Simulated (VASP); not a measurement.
A run of VASP 6.6.1 is set up as follows.

Contents of POSCAR:

```
Al24H4CN24O
1.0
    9.3360000000      0.0000000000      0.0000000000
    0.0000000000      9.9640000000      0.0000000000
    0.0000000000      0.0000000000     19.0934280000
Al N O C H
24 24 1 1 4
Direct
    0.1666670000      0.0000000000      0.1309350000
    0.0000000000      0.2500000000      0.1779860000
   -0.0000033000      0.0024152400      0.2776778600
    0.1677913500      0.2660829700      0.3059813000
    0.1666670000      0.5000000000      0.1309350000
    0.0000000000      0.7500000000      0.1779860000
   -0.0000306800      0.5017013400      0.2778394200
    0.1667713900      0.7668140200      0.3066040200
    0.5000000000      0.0000000000      0.1309350000
    0.3333330000      0.2500000000      0.1779860000
    0.3333794500      0.0033190000      0.2769809600
    0.5000006200      0.2631932100      0.3145626400
    0.5000000000      0.5000000000      0.1309350000
    0.3333330000      0.7500000000      0.1779860000
    0.3344192500      0.5012707900      0.2774108400
    0.5000129900      0.7657468300      0.3061788000
    0.8333330000      0.0000000000      0.1309350000
    0.6666670000      0.2500000000      0.1779860000
    0.6666879600      0.0033234300      0.2769570300
    0.8321553100      0.2660959600      0.3059794400
    0.8333330000      0.5000000000      0.1309350000
    0.6666670000      0.7500000000      0.1779860000
    0.6656188300      0.5012966600      0.2774126900
    0.8332340300      0.7667842700      0.3066008400
    0.1666670000      0.1885000000      0.1309350000
    0.0000000000      0.4385000000      0.1779860000
   -0.0000304800      0.1912301700      0.2762126000
    0.1670068200      0.4426187000      0.3170699700
    0.1666670000      0.6885000000      0.1309350000
    0.0000000000      0.9385000000      0.1779860000
    0.0000108400      0.6911238600      0.2764454800
    0.1670784400      0.9433367800      0.3172189000
    0.5000000000      0.1885000000      0.1309350000
    0.3333330000      0.4385000000      0.1779860000
    0.3347121400      0.1917973000      0.2756675300
    0.5000175200      0.4438280100      0.3172761100
    0.5000000000      0.6885000000      0.1309350000
    0.3333330000      0.9385000000      0.1779860000
    0.3329767000      0.6910860100      0.2761159900
    0.5000375500      0.9425412000      0.3173051500
    0.8333330000      0.1885000000      0.1309350000
    0.6666670000      0.4385000000      0.1779860000
    0.6652207000      0.1918315400      0.2756779900
    0.8329641000      0.4426319200      0.3171578900
    0.8333330000      0.6885000000      0.1309350000
    0.6666670000      0.9385000000      0.1779860000
    0.6670325900      0.6910844900      0.2760966300
    0.8329493900      0.9432959900      0.3172156500
    0.4998084000      0.2336761600      0.4140224800
    0.5053646800      0.1201839100      0.4617478600
    0.4995307000      0.3220952800      0.4359507600
    0.6037471900      0.1251679700      0.4930037600
    0.5053884600      0.0312751400      0.4276627000
    0.4103971800      0.1214120100      0.4955077800
```

Contents of INCAR.step1:

```
SYSTEM = Al24H4CN24O
  ALGO = Normal
  EDIFF = 1E-5
  ENCUT = 520
  GGA = PE
  GGA_COMPAT = .False.
  ISIF = 2
  ISMEAR = 0
  LASPH = .True.
  LCHARG = .False.
  LREAL = Auto
  LWAVE = .True.
  NBANDS = 136
  NCORE = 4
  NELM = 120
  NELMDL = -8
  PREC = Accurate
  SIGMA = 0.03
```

The input INCAR.step2:

```
SYSTEM = Al24H4CN24O
  ALGO = Normal
  EDIFF = 1E-6
  ENCUT = 520
  GGA = PE
  GGA_COMPAT = .False.
  HFSCREEN = 0.2079
  ISIF = 2
  ISMEAR = 0
  ISTART = 1
  IVDW = 12
  LASPH = .True.
  LCHARG = .False.
  LHFCALC = .True.
  LREAL = Auto
  LWAVE = .False.
  NBANDS = 136
  NCORE = 4
  NELM = 120
  PREC = Accurate
  PRECFOCK = Fast
  SIGMA = 0.03
  VDW_A1 = 0.383
  VDW_A2 = 5.685
  VDW_S6 = 1.0
  VDW_S8 = 2.31
```

Contents of KPOINTS:

```
k-points
0
Gamma
  1 1 1
  0 0 0
```

Potentials or basis: VASP PAW PBE potentials, release 64 (Al, N, O, C, H).

Launch:

```bash
$ cat potpaw_PBE.64/Al/POTCAR potpaw_PBE.64/N/POTCAR potpaw_PBE.64/O/POTCAR potpaw_PBE.64/C/POTCAR potpaw_PBE.64/H/POTCAR > POTCAR
$ cp INCAR.step1 INCAR
$ mpirun -np 4 vasp_gam > vasp.out
$ cp INCAR.step2 INCAR
$ mpirun -np 4 vasp_gam > vasp.out
```

Task: Predict the band gap on the k mesh.

Result: 2.50 eV.

Task: Estimate the dispersion energy per atom.

Result: -0.169 eV.

Task: Estimate the largest force.

Result: 3.341 eV/Å.

Forces on the atoms (eV/Å):
```
Al   0.002  1.628  2.907
Al   0.000 -1.248 -2.159
Al   0.006 -0.007  0.088
Al   0.015  0.114 -0.177
Al   0.037  1.564  2.952
Al   0.001 -1.251 -2.132
Al   0.003 -0.007  0.090
Al   0.004  0.110 -0.188
Al  -0.001  1.707  2.859
Al   0.247 -1.231 -1.854
Al  -0.003  0.010  0.093
Al  -0.007  0.065  0.024
Al  -0.001  1.513  2.963
Al  -0.023 -1.254 -2.143
Al   0.010 -0.021  0.090
Al  -0.003  0.112 -0.186
Al  -0.001  1.628  2.906
Al  -0.250 -1.229 -1.859
Al  -0.006  0.005  0.085
Al  -0.006  0.121 -0.180
Al  -0.036  1.564  2.950
Al   0.023 -1.254 -2.146
Al  -0.017 -0.027  0.093
Al  -0.002  0.108 -0.190
N   -0.045 -0.604  0.941
N   -0.003  0.220 -1.399
N   -0.002  0.103 -0.011
N   -0.006 -0.179 -0.266
N   -0.019 -0.547  0.973
N   -0.001  0.182 -1.365
N   -0.003  0.113 -0.005
N   -0.010 -0.194 -0.274
N    0.001 -0.684  0.818
N   -0.041  0.252 -1.519
N   -0.071  0.082 -0.017
N   -0.006 -0.102 -0.271
N    0.001 -0.536  0.986
N    0.004  0.158 -1.400
N    0.005  0.114 -0.007
N    0.005 -0.199 -0.268
N    0.042 -0.604  0.943
N    0.043  0.251 -1.516
N    0.084  0.069 -0.013
N    0.008 -0.181 -0.276
N    0.018 -0.547  0.973
N   -0.001  0.159 -1.400
N   -0.004  0.114 -0.003
N    0.002 -0.187 -0.269
O    0.014  0.116  0.293
C   -0.020  0.084 -0.172
H    0.013 -0.396 -0.223
H   -0.180  0.015 -0.146
H   -0.008  0.194  0.147
H    0.188  0.014 -0.140
```

Caveat: the k points lie up to 0.67 Å⁻¹ apart; there is no dipole correction, which matters where the two faces differ; the PAW data sets were made with another functional, which shifts forces and pressure a little.

Cost: the HSE06+D3(BJ) single point behind this (54 atoms in its input) took 32 min of wall time on 4 MPI ranks of AMD EPYC 7R13 (Zen 3). The host was shared with other jobs, which can slow a run.
